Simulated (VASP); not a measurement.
The system is Sn3Bi2O3.

```
CELL_PARAMETERS angstrom
4.78673 0.00000 0.00000
-2.39337 4.14543 0.00000
0.00000 0.00000 8.38660
ATOMIC_POSITIONS crystal
Sn 0.50000 0.00000 0.00000
Sn 0.00000 0.50000 0.00000
Sn 0.50000 0.50000 0.00000
Bi 0.33333 0.66667 0.22124
Bi 0.66667 0.33333 0.77876
O 0.50000 0.00000 0.50000
O 0.00000 0.50000 0.50000
O 0.50000 0.50000 0.50000
```

The cell was generated, and may not be a known phase.

| Quantity | Value |
| --- | --- |
| Program | VASP 6.6.1 |
| Task | relaxation of cell and atoms |
| Functional | PBE |
| Potentials or basis | VASP PAW PBE potentials, release 64 (Sn_d, Bi_d, O) |
| Cutoff | 600 eV |
| k mesh | 3 × 3 × 2 |
| Occupations | gaussian, width 0.15 eV |
| Spin | no spin polarisation |

At the start: pressure 75.1 GPa; volume 20.80 Å³/atom.

Q: How do energy, volume and symmetry change on relaxing?

A: Over 22 steps the energy falls by 4185.6 meV/atom and the volume is 38.87 Å³/atom (+86.9 %); space group P-3m1 (No. 164, to 0.1 Å) before and after.

Step by step:
```
step  energy change (eV)  largest force (eV/Å)  pressure (GPa)  volume (Å³)
   1              0.0000               27.7313           75.15       166.42
   2            -20.8785                6.2757          -11.95       528.71
   3            -26.8045                5.2259           -6.26       305.65
   4            -26.8096                5.1417           -6.06       301.98
   5            -26.7406                4.6745           -4.23       276.98
   6            -30.5116                4.9820            0.33       252.00
   7            -30.6003                4.5311           17.08       216.43
   8            -31.7001                3.0005            4.82       236.11
   9            -31.7235                0.0660            9.65       226.77
  10            -31.8174                1.3048            7.51       230.54
  11            -32.9151                1.0988            2.63       264.24
  12            -32.9152                1.0958            2.64       264.17
  13            -32.9378                1.5487           -2.13       282.99
  14            -33.0400                0.3677           -0.04       273.81
  15            -33.0999                0.4500           -0.04       276.16
  16            -33.2519                0.6100            0.01       282.71
  17            -33.3991                0.9217            0.29       293.64
  18            -33.4562                0.1536            0.76       299.74
  19            -33.4600                0.0885            0.92       301.58
  20            -33.4760                0.3134           -0.61       315.22
  21            -33.4826                0.1754           -0.09       310.38
  22            -33.4849                0.0652            0.04       310.98
```

Final structure:
```
CELL_PARAMETERS angstrom
5.98935 0.00000 0.00000
-2.99467 5.18693 0.00000
0.00000 0.00000 10.01016
ATOMIC_POSITIONS crystal
Sn 0.50000 0.00000 0.00000
Sn 0.00000 0.50000 0.00000
Sn 0.50000 0.50000 0.00000
Bi 0.33333 0.66667 0.39296
Bi 0.66667 0.33333 0.60704
O 0.50000 0.00000 0.50000
O 0.00000 0.50000 0.50000
O 0.50000 0.50000 0.50000
```

Caveat: the k points lie up to 0.40 Å⁻¹ apart in the final cell, too coarse for converged energies and pressures of a metal; the volume moved by over 15 % at a fixed basis, so the end points are rough; the relaxation stopped at a loose force limit of 0.08 eV/Å, so its end isn't a converged minimum.

Time and hardware: the PBE cell relaxation behind this (8 atoms in its input) needed 36 min of wall time on one MPI rank of AMD EPYC 7R43 (Zen 3). The command was `mpirun -np 1 vasp_std > vasp.out`. The host was shared with other jobs, which can slow a run.
